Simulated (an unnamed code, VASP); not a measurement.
## Two plane-wave programs on CsSnI3

File INCAR:

```
SYSTEM = CsSnI3
PREC = Accurate ; ENCUT = 520
EDIFF = 1E-6 ; ISMEAR = 0
SIGMA = 0.03 ; LREAL = .False.
LASPH = .True. ; NELM = 80
ALGO = Normal ; ISIF = 2
LWAVE = .False. ; LCHARG = .False.
GGA = PE ; NBANDS = 30
```

File KPOINTS:

```
Automatic mesh
0
Gamma
  6 6 6
  0 0 0
```

File POSCAR:

```
CsSnI3
1.0
    6.3918710000      0.0000000000      0.0000000000
    0.0000000000      6.3918710000      0.0000000000
    0.0000000000      0.0000000000      6.1126145000
Cs Sn I
1 1 3
Direct
    0.0000000000      0.0000000000      0.0000000000
    0.5000000000      0.5000000000      0.5000000000
    0.0000000000      0.5000000000      0.5000000000
    0.5000000000      0.0000000000      0.5000000000
    0.5000000000      0.5000000000      0.0000000000
```

Input for the unnamed code:

```yaml
crystal:
  lattice:
    - [6.391871, 0.0, 0.0]
    - [0.0, 6.391871, 0.0]
    - [0.0, 0.0, 6.1126145]
  atoms:
    - { symbol: Cs, position: [0.0, 0.0, 0.0] }
    - { symbol: Sn, position: [0.5, 0.5, 0.5] }
    - { symbol: I, position: [0.0, 0.5, 0.5] }
    - { symbol: I, position: [0.5, 0.0, 0.5] }
    - { symbol: I, position: [0.5, 0.5, 0.0] }
basis:
  ecutwfc: 420
kpoints:
  mp_grid: { grid: [6, 6, 6] }
hamiltonian:
  xc: pbe
scf:
  occupations: { method: gaussian, width: 0.03 }
output:
  forces: true
  stress: true
  eigenvalues: true
  write_density: true
  write_potential: true
  elf: true
  volumetric_format: npy
```

Change from the starting cell: strain +0.030 along x and y, -0.015 along z, atoms carried along.

Alike in both runs: task single point; functional PBE; k mesh 6 × 6 × 6; occupations gaussian, width 0.03 eV; no spin polarisation.

|  | VASP | unnamed code |
| --- | --- | --- |
| version | VASP 6.6.1 | unnamed code |
| potentials or method | VASP PAW PBE potentials, release 64 (Cs_sv, Sn_d, I) | scalar-relativistic, plane waves, PAW |
| plane-wave cutoff (eV) | 520 | 420 |
| valence electrons in the cell | 44 | 74 |

|  | VASP | unnamed code | unnamed code less VASP |
| --- | --- | --- | --- |
| gap on the k mesh at the Fermi level (eV) | 0.38 | 0.39 | +0.006 |
| least direct gap on the mesh (eV) | 0.38 | 0.39 | +0.006 |
| pressure (GPa) | 0.0 | 0.0 | 0.00 |
| traceless stress, the component that is largest in VASP (GPa) | 0.97 | 0.97 | 0.000 |

VASP's potentials hold 44 valence electrons a cell and the unnamed code's 74, so a difference there can come from the potentials and not from the codes.

Spin-orbit coupling is off throughout.

Cost of the runs:

|  | unnamed code | VASP |
| --- | --- | --- |
| wall time | 40 s | not given |
| run on | 1 thread | 1 core |
| processor | Arm Neoverse V1 | Intel Xeon Platinum 8259CL (Skylake/Cascade Lake) |
| launch command | `dft run input.yaml --threads 1 --pin off --max-ram 2560MiB --backend cpu --events-out ev --progress --plain --runs-dir out` | `mpirun -np 1 vasp_std > vasp.out` |

Each run was timed once on a host shared with other jobs, which can slow it. A time includes anything else that the run computed. The unnamed code was a development build. These times show the scale of the cost.
